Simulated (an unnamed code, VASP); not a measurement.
# One calculation of Co, two programs

Contents of INCAR:

```
SYSTEM = Co
ALGO = Normal ; EDIFF = 1E-6
ENCUT = 520 ; GGA = PE
ISIF = 2 ; ISMEAR = -1
ISPIN = 2 ; LASPH = .True.
LCHARG = .False. ; LMAXMIX = 4
LORBIT = 11 ; LREAL = .False.
LWAVE = .False. ; MAGMOM = 1.898
NBANDS = 14 ; NELM = 150
PREC = Accurate ; SIGMA = 0.05
```

File KPOINTS:

```
k-points
0
Gamma
  22 22 22
  0 0 0
```

POSCAR

```
Co
1.0
    2.2424935972      0.0000000000      0.0000000000
    0.0000000000      2.2424935972      0.0000000000
    0.0000000000      0.0000000000      2.2424935972
Co
1
Direct
    0.0000000000      0.0000000000      0.0000000000
```

Input for the unnamed code:

```yaml
crystal:
  lattice:
    - [2.2424935972, 0.0, 0.0]
    - [0.0, 2.2424935972, 0.0]
    - [0.0, 0.0, 2.2424935972]
  atoms:
    - { symbol: Co, position: [0.0, 0.0, 0.0], spin: 1.898 }
hamiltonian:
  xc: pbe
  pseudopotentials:
    kind: paw
    paw:
      Co: "pseudopotentials/Co.paw"
basis:
  ecutwfc: 420
  fft_grid_basis: typed
kpoints:
  mp_grid: { grid: [22, 22, 22], shift: [0, 0, 0] }
magnetization:
  spin_polarized: true
scf:
  occupations: { method: fermi_dirac, width: 0.05 }
output:
  stress: true
```

Alike in both runs: task single point; functional PBE; k mesh 22 × 22 × 22; occupations fermi-dirac, width 0.05 eV; collinear spin.

|  | VASP | unnamed code |
| --- | --- | --- |
| version | VASP 6.6.1 | unnamed code |
| potentials or method | VASP PAW PBE potentials, release 64 (Co) | plane waves (420 eV) with PAW, scalar-relativistic |
| plane-wave cutoff (eV) | 520 | 420 |
| valence electrons in the cell | 9 | 17 |

The unnamed code gave:

```
pressure (GPa)                                                : 22.1
net moment per atom (μB)                                      : 1.61
size of the moment on the site where the two differ most (μB) : 1.61
```

Which values does VASP return?

Pressure (GPa): 20.6; net moment per atom (μB): 1.60; size of the moment on the site where the two differ most (μB): 1.60.

Site moments also hang on the region over which each program counts them. The functional is the same, so the differences come from potentials, cutoffs and numerics. VASP's potentials hold 9 valence electrons a cell and the unnamed code's 17, so a difference there can come from the potentials and not from the codes.
